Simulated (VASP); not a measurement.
# Si (a cell with a defect) in VASP: notebook

Runs on Si (a cell with a defect). Level: PBE. Tasks: single point.

All numbers are computed with VASP 6.6.1; they aren't measurements. Logs are shortened: lines on timing, memory, paths and dates and some standing lists are left out, and cuts for length are marked.

## Step 1: The cell of the first run

The cell holds a defect, 17 atoms: a = 7.679 Å, b = 7.679 Å, c = 7.679 Å, α = 60.00°, β = 60.00°, γ = 60.00°.

## Step 2: Single point, PBE

Input file INCAR:

```
  PREC = Accurate
  ENCUT = 400
  EDIFF = 1E-6
  ISMEAR = 0
  SIGMA = 0.02
  LREAL = F
  LASPH = T
  NELM = 120
  ALGO = Normal
  ISIF = 2
  LWAVE = F
  LCHARG = F
  GGA = PE
  NBANDS = 48
  GGA_COMPAT = F
```

Input file KPOINTS:

```
regular mesh
0
Gamma
  2 2 2
```

Input file POSCAR:

```
Si
1.0
    0.0000000000      5.4300000000      5.4300000000
    5.4300000000      0.0000000000      5.4300000000
    5.4300000000      5.4300000000      0.0000000000
Si
17
Direct
    0.0017829650      0.0021142726     -0.0101932781
    0.1247202578      0.1250165746      0.1229712707
   -0.0102411602     -0.0099656538      0.4987645488
    0.1128513812      0.1131591160      0.6214716390
    0.0005127993      0.4973483425      0.0052058011
    0.1301912523      0.6188632597      0.1261927256
    0.0031366483      0.4815493554      0.5095427256
    0.1262605893      0.6142815838      0.6328762431
    0.4970532228      0.0008016575      0.0052079190
    0.6185397790      0.1305226519      0.1261801105
    0.4812441068      0.0034260589      0.5095256906
    0.6139992634      0.1265138122      0.6328766114
    0.5019298343      0.5022605893      0.0091162063
    0.6268313996      0.6271205341      0.1328514733
    0.4984855433      0.4987385820      0.5065277164
    0.6190965930      0.6193840700      0.6373553407
    0.8608243094      0.8611307551      0.3700064457
```

Potentials or basis: VASP PAW PBE potentials, release 64 (Si).

Run with:

```console
$ cat potpaw_PBE.64/Si/POTCAR > POTCAR
$ mpirun -np 1 vasp_std > vasp.out
```

OUTCAR:

```text
PREC = Accurate
   ENCUT = 400
   EDIFF = 1E-6
   ISMEAR = 0
   LREAL = F
   LASPH = T
   NELM = 120
   ISIF = 2
   GGA = PE

 ion  position               nearest neighbor table
   1  0.002  0.002  0.990-   4 2.31   2 2.38  17 2.39  10 2.40   6 2.40
   2  0.125  0.125  0.123-   5 2.34   9 2.34   3 2.36   1 2.38  17 2.87
   3  0.990  0.990  0.499-   4 2.31   2 2.36   8 2.36  12 2.36  17 2.42
   4  0.113  0.113  0.621-   3 2.31   1 2.31   7 2.32  11 2.32
   5  0.001  0.497  0.005-   6 2.33   2 2.34   8 2.34  14 2.34
   6  0.130  0.619  0.126-  13 2.33   5 2.33   1 2.40   7 2.40  17 2.65
   7  0.003  0.482  0.510-   4 2.32   8 2.38  17 2.39   6 2.40  16 2.41
   8  0.126  0.614  0.633-  15 2.33   5 2.34   3 2.36   7 2.38  17 2.87
   9  0.497  0.001  0.005-  10 2.33   2 2.34  12 2.34  14 2.34
  10  0.619  0.131  0.126-  13 2.33   9 2.33   1 2.40  11 2.40  17 2.65
  11  0.481  0.003  0.510-   4 2.32  12 2.38  17 2.39  10 2.40  16 2.41
  12  0.614  0.127  0.633-  15 2.33   9 2.34   3 2.36  11 2.38  17 2.87
  13  0.502  0.502  0.009-  16 2.33  10 2.33   6 2.33  14 2.34
  14  0.627  0.627  0.133-  13 2.34  15 2.34   9 2.34   5 2.34
  15  0.498  0.499  0.507-  16 2.33   8 2.33  12 2.33  14 2.34
  16  0.619  0.619  0.637-  13 2.33  15 2.33   7 2.41  11 2.41  17 2.63
  17  0.861  0.861  0.370-  11 2.39   7 2.39   1 2.39   3 2.42  16 2.63   6 2.65  10 2.65   2 2.87
                            12 2.87   8 2.87

  LATTYP: Found a face centered cubic cell.
 ALAT       =    10.8600000000

  Lattice vectors:

 A1 = (   0.0000000000,   5.4300000000,   5.4300000000)
 A2 = (   5.4300000000,   0.0000000000,   5.4300000000)
 A3 = (   5.4300000000,   5.4300000000,   0.0000000000)

Analysis of symmetry for initial positions (statically):
=====================================================================
 Subroutine PRICEL returns:
 Original cell was already a primitive cell.

 Routine SETGRP: Setting up the symmetry group for a
 face centered cubic supercell.

 Subroutine GETGRP returns: Found  1 space group operations
 (whereof  1 operations were pure point group operations)
 out of a pool of 48 trial point group operations.

The static configuration has the point symmetry C_1 .

Analysis of symmetry for dynamics (positions and initial velocities):
=====================================================================
 Subroutine PRICEL returns:
 Original cell was already a primitive cell.

 Routine SETGRP: Setting up the symmetry group for a
 face centered cubic supercell.

 Subroutine GETGRP returns: Found  1 space group operations
 (whereof  1 operations were pure point group operations)
[... 123 lines left out ...]
   POTIM  = 0.5000    time-step for ionic-motion
   TEBEG  =    0.0;   TEEND  =   0.0 temperature during run
   PSTRESS=    0.0 pullay stress
   NELECT =      68.0000    total number of electrons
   NUPDOWN=      -1.0000    fix difference up-down
   EMIN   =  10.00;   EMAX   =-10.00  energy-range for DOS
   EFERMI =   0.00;   METHOD = LEGACY
   ISMEAR =     0;   SIGMA  =   0.02  broadening in eV -4-tet -1-fermi 0-gaus
   EFERMI_NEDOS =   21; number of points for ismear=-14 and -15
   IALGO  =     38    algorithm
   IMIX   =      4    mixing-type and parameters
     AMIX     =   0.40;   BMIX     =  1.00
     AMIX_MAG =   1.60;   BMIX_MAG =  1.00
  volume/ion in A,a.u.               =      18.84       127.11
  Fermi-wavevector in a.u.,A,eV,Ry     =   0.976715  1.845724 12.979587  0.953973
  Thomas-Fermi vector in A             =   2.107356
   LORBIT       =      0    0 simple, 1 ext, 2 COOP (PROOUT), +10 PAW based schemes
   GGA     = PE    functional components
   LHFCALC =     F    Hartree Fock is set to
   AEXX    =    0.0000 exact exchange contribution
   IVDW    =     0    specifies the selected vdW correction
   LEPSILON=     F    determine dielectric tensor
   LRPA    =     F    only Hartree local field effects (RPA)
 non-spin polarized calculation
 Gauss-broadening in eV      SIGMA  =   0.02
  energy-cutoff  :      400.00
  volume of cell :      320.21
 maximum number of plane-waves:      5817
   NGX = 25   NGY = 25   NGZ = 25

 number of electron      68.0000000 magnetization

 Free energy of the ion-electron system (eV)
  ---------------------------------------------------
  ext. energy  EPLUGINS =         0.00000000
  ---------------------------------------------------
  free energy    TOTEN  =       -87.93379494 eV

  energy without entropy =      -87.92998768  energy(sigma->0) =      -87.93189131

 E-fermi :   6.9096     XC(G=0):  -9.6774

 val. band max:        6.7353213700   @ k =   0.0000   0.0000   0.0000
 cond. band min:       6.9141088930   @ k =   0.5000   0.0000   0.5000
 fundamental gap:      0.1787875230
 Fermi energy:         6.9095909787

 k-point     1 :       0.0000    0.0000    0.0000
  band No.  band energies     occupation
      1      -6.3104      2.00000
      2      -3.7984      2.00000
      3      -3.6341      2.00000
      4      -3.6339      2.00000
      5      -3.5700      2.00000
      6      -2.7851      2.00000
[... 381 lines left out ...]
     45      10.1249      0.00000
     46      10.2386      0.00000
 [bands above 46 left out]

------------------------ aborting loop because EDIFF is reached ----------------------------------------

  FORCE on cell =-STRESS in cart. coord.  units (eV):
  Direction    XX          YY          ZZ          XY          YZ          ZX
  --------------------------------------------------------------------------------------
  -------------------------------------------------------------------------------------
  Total       10.3492092     10.3470381     10.5343090     -0.1616227     -0.1562475     -0.1559699
  in kB       51.7831259     51.7722629     52.7092883     -0.8086923     -0.7817971     -0.7804082
  external PRESSURE =      52.0882257 kB  Pullay stress =       0.0000000 kB

 VOLUME and BASIS-vectors are now :
 -----------------------------------------------------------------------------
  energy-cutoff  :      400.00
  volume of cell :      320.21
      direct lattice vectors                 reciprocal lattice vectors
     0.000000000  5.430000000  5.430000000    -0.092081031  0.092081031  0.092081031
     5.430000000  0.000000000  5.430000000     0.092081031 -0.092081031  0.092081031
     5.430000000  5.430000000  0.000000000     0.092081031  0.092081031 -0.092081031

 POSITION                                       TOTAL-FORCE (eV/Angst)
 -----------------------------------------------------------------------------------
      5.38613      5.38433      0.02116         0.014061      0.014294     -0.060202
      1.34657      1.34496      1.35607         0.001604      0.001549     -0.013816
      8.08418      8.08268     10.75028         0.062403      0.062262      0.067871
      3.98904      3.98737      1.22724         0.051854      0.051888      0.052166
      2.72887      0.03105      2.70339        -0.013904     -0.022297     -0.014573
      4.04565      1.39216      4.06737        -0.013662     -0.014840     -0.021835
[... 9 lines left out ...]
      6.82410      6.82253      6.72495        -0.020272     -0.020336     -0.011531
      6.68508      6.68341      9.35022         0.091541      0.091648      0.104054
 -----------------------------------------------------------------------------------
    total drift:                               -0.000022      0.000006     -0.000207

  FREE ENERGIE OF THE ION-ELECTRON SYSTEM (eV)
  ---------------------------------------------------
  free  energy   TOTEN  =       -87.9337949382 eV

  energy  without entropy=      -87.9299876780  energy(sigma->0) =      -87.93189131
```

OSZICAR:

```text
N       E                     dE             d eps       ncg     rms          rms(c)
DAV:   1     0.140400145275E+03    0.14040E+03   -0.22424E+04   768   0.947E+02
DAV:   2    -0.769029862898E+02   -0.21730E+03   -0.20641E+03   944   0.158E+02
DAV:   3    -0.892964988251E+02   -0.12394E+02   -0.12117E+02   976   0.344E+01
DAV:   4    -0.895381385345E+02   -0.24164E+00   -0.24079E+00   952   0.600E+00
DAV:   5    -0.895446163898E+02   -0.64779E-02   -0.64748E-02   960   0.887E-01    0.146E+01
DAV:   6    -0.883908947323E+02    0.11537E+01   -0.88188E-01   896   0.280E+00    0.886E+00
DAV:   7    -0.879240715644E+02    0.46682E+00   -0.12279E+00   896   0.325E+00    0.834E-01
DAV:   8    -0.879312929083E+02   -0.72213E-02   -0.60798E-02   896   0.884E-01    0.429E-01
DAV:   9    -0.879327753427E+02   -0.14824E-02   -0.60326E-03   912   0.261E-01    0.190E-01
DAV:  10    -0.879335726016E+02   -0.79726E-03   -0.88528E-04   896   0.105E-01    0.861E-02
DAV:  11    -0.879337810084E+02   -0.20841E-03   -0.23537E-04   896   0.572E-02    0.192E-02
DAV:  12    -0.879337924556E+02   -0.11447E-04   -0.13889E-05   960   0.141E-02    0.841E-03
DAV:  13    -0.879337950302E+02   -0.25747E-05   -0.43999E-06   888   0.744E-03    0.197E-03
DAV:  14    -0.879337949382E+02    0.92060E-07   -0.19960E-07   576   0.179E-03
   1 F= -.87933795E+02 E0= -.87931891E+02  d E =-.380726E-02
```

It took 3.7 min on 1 thread of Intel Xeon 8481C, shared host; peak memory 0.34 GiB.

What came out:

```
Free energy            : -87.9338 eV
Pressure               : 5.2 GPa
Largest force          : 0.166 eV/Å
Band gap on the k mesh : zero (bands 34 and 35 overlap by 0.19 eV)
```

Forces in eV/Å, atoms in the order of the input:
```
Si   0.014  0.014 -0.060
Si   0.002  0.002 -0.014
Si   0.062  0.062  0.068
Si   0.052  0.052  0.052
Si  -0.014 -0.022 -0.015
Si  -0.014 -0.015 -0.022
Si   0.017 -0.062  0.009
Si   0.003 -0.027  0.000
Si  -0.022 -0.014 -0.015
Si  -0.015 -0.013 -0.022
Si  -0.062  0.018  0.009
Si  -0.027  0.003  0.001
Si  -0.030 -0.029 -0.027
Si  -0.023 -0.023 -0.032
Si  -0.015 -0.015 -0.025
Si  -0.020 -0.020 -0.012
Si   0.092  0.092  0.104
```

Stress tensor (GPa, compression positive):
```
 5.18 -0.08 -0.08
-0.08  5.18 -0.08
-0.08 -0.08  5.27
```

Caveat: the k points lie up to 0.50 Å⁻¹ apart.

## Step 3: Single point, PBE

Input file INCAR:

```
ALGO = Normal ; EDIFF = 1E-6
ENCUT = 400 ; GGA = PE
GGA_COMPAT = False ; ISIF = 2
ISMEAR = 0 ; LASPH = True
LCHARG = True ; LELF = True
LREAL = False ; LVHAR = True
LWAVE = False ; NBANDS = 48
NELM = 120 ; PREC = Accurate
SIGMA = 0.02
```

Input file KPOINTS:

```
k-points
0
Gamma
  2 2 2
```

Input file POSCAR:

```
Si
1.0
    0.0000000000      5.4300000000      5.4300000000
    5.4300000000      0.0000000000      5.4300000000
    5.4300000000      5.4300000000      0.0000000000
Si
17
Direct
   -0.0121394107     -0.0121863720      0.0363933702
    0.1235532228      0.1233935543      0.1369937385
    0.0036708103      0.0037593923      0.5075236648
    0.1129799263      0.1125585635      0.6615355433
    0.0175827808      0.4941498158     -0.0064251381
    0.1237932781      0.6159737569      0.1362877532
    0.0041796501      0.4843884899      0.5068888582
    0.1585651013      0.6096422652      0.6207507366
    0.4943562615      0.0171166667     -0.0061306630
    0.6160298343      0.1235397790      0.1365504604
    0.4849501842      0.0038203499      0.5071428177
    0.6101596685      0.1582438306      0.6210906077
    0.4945044199      0.4942281768     -0.0071364641
    0.6510473297      0.6505860037      0.0465637201
    0.5227070902      0.5220674954      0.4310918048
    0.6106692449      0.6096593002      0.6200653775
    0.7974853591      0.7970431860      0.6078518416
```

Potentials or basis: VASP PAW PBE potentials, release 64 (Si).

Run with:

```console
$ cat potpaw_PBE.64/Si/POTCAR > POTCAR
$ mpirun -np 1 vasp_std > vasp.out
```

Wall time 73 s (1 thread of Intel Xeon 8481C, shared host); peak memory 0.34 GiB.

The run converged. Its results:

| Item | Value |
| --- | --- |
| Free energy | -87.6862 eV |
| Pressure | 4.6 GPa |
| Largest force | 0.032 eV/Å |
| Band gap on the k mesh | 0.05 eV |

Forces in eV/Å, atoms in the order of the input:
```
Si   0.004  0.006 -0.005
Si  -0.023 -0.021  0.005
Si   0.002  0.020 -0.001
Si  -0.001  0.002 -0.007
Si  -0.004 -0.008 -0.002
Si   0.001 -0.018  0.017
Si   0.011  0.003 -0.009
Si   0.000  0.009  0.013
Si  -0.007 -0.001 -0.003
Si  -0.020  0.000  0.016
Si  -0.003  0.011 -0.020
Si   0.009 -0.005  0.000
Si  -0.001  0.000  0.005
Si   0.011  0.008 -0.001
Si   0.016  0.006  0.008
Si   0.005 -0.011  0.008
Si   0.001 -0.001 -0.025
```

Stress tensor (GPa, compression positive):
```
 4.54 -0.27  0.25
-0.27  4.56  0.26
 0.25  0.26  4.56
```

Levels at points of the mesh, in eV from the valence-band top:
| k point | band 32 | band 33 | band 34 | band 35 | band 36 | band 37 |
| --- | --- | --- | --- | --- | --- | --- |
| (0.00, 0.00, 0.00) | -0.61 | -0.61 | -0.40 | 0.05 | 0.06 | 0.37 |
| (0.50, 0.00, 0.00) | -1.28 | -0.76 | -0.14 | 0.32 | 0.75 | 1.02 |
| (0.00, 0.50, 0.00) | -1.27 | -0.76 | -0.14 | 0.32 | 0.75 | 1.02 |
| (0.00, 0.00, 0.50) | -1.19 | -1.19 | -0.10 | 0.49 | 0.50 | 1.31 |
| (0.50, 0.50, 0.50) | -1.27 | -0.76 | -0.14 | 0.33 | 0.75 | 1.02 |
| (0.50, 0.50, 0.00) | -1.63 | -0.55 | 0.00 | 0.53 | 1.46 | 1.58 |
| (0.00, 0.50, 0.50) | -1.62 | -0.55 | 0.00 | 0.52 | 1.46 | 1.58 |
| (0.50, 0.00, 0.50) | -1.63 | -0.55 | 0.00 | 0.53 | 1.46 | 1.58 |

Caveat: the k points lie up to 0.50 Å⁻¹ apart.

## Step 4: Single point, PBE

Input file INCAR:

```
ALGO = Normal
EDIFF = 1E-6
ENCUT = 400
GGA = PE
GGA_COMPAT = F
ISIF = 2
ISMEAR = 0
LASPH = T
LCHARG = F
LREAL = F
LWAVE = F
NBANDS = 48
NELM = 120
PREC = Accurate
SIGMA = 0.02
```

KPOINTS is that of step 3.

Input file POSCAR:

```
Si
1.0
    0.0000000000      5.4300000000      5.4300000000
    5.4300000000      0.0000000000      5.4300000000
    5.4300000000      5.4300000000      0.0000000000
Si
17
Direct
   -0.0135878453     -0.0133445672      0.0343000000
    0.1255314917      0.1258370166      0.1294591160
    0.0028483425      0.0036787293      0.5079627072
    0.1096109576      0.1091999079      0.6635229282
    0.0046406998      0.4978198895     -0.0052149171
    0.1267042357      0.6131430939      0.1293764273
    0.0046640884      0.4774097606      0.5081959484
    0.1349188766      0.6180249540      0.6229199816
    0.4975915285      0.0046219153     -0.0047482505
    0.6127885820      0.1266016575      0.1301193370
    0.4777918048      0.0044374770      0.5088995396
    0.6175881215      0.1354142726      0.6233418969
    0.4986170350      0.4985008287     -0.0045866483
    0.6309664825      0.6309578269      0.1042209945
    0.5055655617      0.5060259669      0.4779213628
    0.6182461326      0.6180159300      0.6237080110
    0.8550244936      0.8544937385      0.4272670350
```

Run with:

```console
$ cat potpaw_PBE.64/Si/POTCAR > POTCAR
$ mpirun -np 1 vasp_std > vasp.out
```

Wall time 1.8 min (1 thread of Intel Xeon 8481C, shared host); peak memory 0.34 GiB.

Results (log left out):

```
Free energy            : -87.8756 eV
Pressure               : 5.1 GPa
Largest force          : 0.342 eV/Å
Band gap on the k mesh : zero (bands 34 and 35 overlap by 0.15 eV)
```

Forces in eV/Å, atoms in the order of the input:
```
Si  -0.060 -0.057  0.058
Si  -0.001 -0.001 -0.024
Si   0.001  0.006 -0.055
Si  -0.037 -0.040  0.046
Si   0.026  0.010 -0.028
Si   0.023 -0.005 -0.001
Si   0.063 -0.003  0.004
Si   0.028  0.004 -0.026
Si   0.012  0.024 -0.026
Si  -0.006  0.024  0.002
Si  -0.004  0.058  0.001
Si  -0.001  0.029 -0.028
Si   0.020  0.020 -0.019
Si   0.052  0.049 -0.060
Si   0.048  0.052 -0.054
Si   0.026  0.024  0.001
Si  -0.191 -0.194  0.207
```

Stress tensor (GPa, compression positive):
```
 5.00 -0.23  0.26
-0.23  5.04  0.26
 0.26  0.26  5.14
```

Levels at points of the mesh, in eV from the Fermi level:
```csv
k point,band 32,band 33,band 34,band 35,band 36,band 37
"(0.00, 0.00, 0.00)",-0.79,-0.78,-0.43,-0.14,-0.14,0.08
"(0.50, 0.00, 0.00)",-1.44,-1.26,-0.26,0.31,0.75,0.82
"(0.00, 0.50, 0.00)",-1.44,-1.27,-0.26,0.31,0.75,0.82
"(0.00, 0.00, 0.50)",-1.40,-1.39,-0.34,0.42,0.44,1.04
"(0.50, 0.50, 0.50)",-1.44,-1.26,-0.26,0.30,0.74,0.82
"(0.50, 0.50, 0.00)",-1.86,-0.95,0.01,0.57,1.09,1.17
"(0.00, 0.50, 0.50)",-1.85,-0.93,0.00,0.57,1.09,1.17
"(0.50, 0.00, 0.50)",-1.85,-0.94,0.01,0.57,1.09,1.17
```

Caveat: the k points lie up to 0.50 Å⁻¹ apart.

(Part 1 of 2 ends here.)

The gap in the log of VASP goes by the Fermi energy; the results here count the filled bands.